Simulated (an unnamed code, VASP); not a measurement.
One calculation of GaN, two programs

```
Ga N
1.0
     2.25350   -2.25350    0.00000
     2.25350    0.00000   -2.25350
     9.38944    8.82629    8.82629
Ga N
6 6
Direct
  0.66146 0.66146 0.06247
  0.92538 0.92538 0.89580
  0.31425 0.31425 0.22913
  0.61981 0.61981 0.56247
  0.96703 0.96703 0.39580
  0.27260 0.27260 0.72913
  0.63023 0.63023 0.43747
  0.97744 0.97744 0.27080
  0.28301 0.28301 0.60413
  0.58858 0.58858 0.93747
  0.93579 0.93579 0.77080
  0.32466 0.32466 0.10413
```

Alike in both runs: task single point; functional PBE; k mesh 10 × 10 × 2; occupations gaussian, width 0.05 eV; no spin polarisation.

```csv
,VASP,unnamed code
version,VASP 6.6.1,unnamed code
potentials or method,"VASP PAW PBE potentials, release 64 (Ga_d, N), cutoff 520 eV","scalar-relativistic, plane waves, PAW"
valence electrons in the cell,108,108
```

```tsv
	VASP	unnamed code	unnamed code less VASP
gap on the k mesh at the Fermi level (eV)	1.56	1.55	-0.007
least direct gap on the mesh (eV)	1.56	1.55	-0.007
pressure (GPa)	4.8	4.8	-0.06
traceless stress, the component that is largest in VASP (GPa)	-2.31	-2.31	0.000
rms of the force components (eV/Å)	0.181	0.182	+0.0010
```

Atom by atom the forces differ by 0.002 eV/Å (rms over components). With one functional, cell and mesh, what is left measures potentials, basis and numerics.

Time and hardware:

- unnamed code: 11 s of wall time on 2 threads of an AMD EPYC 9R45 (Zen 5), started by `dft run input.yaml --threads 2 --pin off --max-ram 5120MiB --backend cpu --events-out ev --progress --plain --runs-dir out`.

Each run was timed once on a host shared with other jobs, which can slow it. A run may also have computed things that aren't shown. The unnamed code was a development build.
